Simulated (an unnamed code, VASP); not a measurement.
One calculation of B, two programs

INCAR

```
SYSTEM = B
PREC     = Accurate       ! precision mode
ENCUT    = 500            ! plane-wave cutoff, eV
EDIFF    = 1E-6           ! SCF threshold, eV
ISMEAR   = 0              ! smearing method
SIGMA    = 0.1            ! smearing width, eV
LREAL    = .False.        ! projectors in reciprocal space
LASPH    = .True.         ! aspherical terms in the spheres
NELM     = 120            ! most SCF steps
ALGO     = Normal         ! electronic algorithm
ISIF     = 2              ! what is computed and relaxed
LWAVE    = .False.        ! write WAVECAR
LCHARG   = .True.         ! write CHGCAR
GGA      = PS             ! functional
LELF     = .True.         ! ELF
LVHAR    = .True.       
NBANDS   = 14             ! bands
GGA_COMPAT= .False.
```

Contents of KPOINTS:

```
Automatic mesh
0
Gamma
  6 6 6
  0 0 0
```

File POSCAR:

```
B
1.0
    3.2266584734     -1.4432960500      0.0000000000
    3.2266584734      1.4432960500      0.0000000000
   -0.3893864638      0.0000000000      3.1384287635
B
4
Direct
    0.1261854863      0.1261854863      0.1220053025
    0.8738145137      0.8738145137      0.8779946975
    0.2392757259      0.2392757259      0.6442717613
    0.7607242741      0.7607242741      0.3557282387
```

Input for the unnamed code:

```yaml
crystal:
  lattice:
    - [3.2266584734, -1.44329605, 0.0]
    - [3.2266584734, 1.44329605, 0.0]
    - [-0.3893864638, 0.0, 3.1384287635]
  atoms:
    - { symbol: B, position: [0.1261854863, 0.1261854863, 0.1220053025] }
    - { symbol: B, position: [0.8738145137, 0.8738145137, 0.8779946975] }
    - { symbol: B, position: [0.2392757259, 0.2392757259, 0.6442717613] }
    - { symbol: B, position: [0.7607242741, 0.7607242741, 0.3557282387] }
basis:
  ecutwfc: 420
kpoints:
  mp_grid: { grid: [6, 6, 6] }
hamiltonian:
  xc: pbesol
scf:
  occupations: { method: gaussian, width: 0.1 }
  lower_state_search: "off"
output:
  forces: true
  stress: true
  eigenvalues: true
```

Change from the starting cell: the structure that the rattled simple cubic type (Pm-3m, No. 221) fell into.

Alike in both runs: task single point; functional PBEsol; k mesh 6 × 6 × 6; occupations gaussian, width 0.1 eV; no spin polarisation.

|  | VASP | unnamed code |
| --- | --- | --- |
| version | VASP 6.6.1 | unnamed code |
| potentials or method | VASP PAW PBE potentials, release 64 (B) | scalar-relativistic, plane waves, PAW |
| plane-wave cutoff (eV) | 500 | 420 |
| valence electrons in the cell | 12 | 12 |

The unnamed code gave:

- gap on the k mesh at the Fermi level (eV): none
- pressure (GPa): -0.1
- traceless stress, the component that is largest in VASP (GPa): 1.65
- rms of the force components (eV/Å): 0.015

**Question.** What did VASP give for the same quantities?

**Answer.** gap on the k mesh at the Fermi level (eV): none; pressure (GPa): 0.2; traceless stress, the component that is largest in VASP (GPa): 1.45; rms of the force components (eV/Å): 0.015.

VASP's potentials were made for PBE, not for PBEsol. Atom by atom the forces differ by 0.004 eV/Å (rms over components). A gap of «none» marks a metal or a gap that the smearing closes. With one functional, cell and mesh, what is left measures potentials, basis and numerics.

The k mesh is coarse, so the values compare programs but aren't converged.
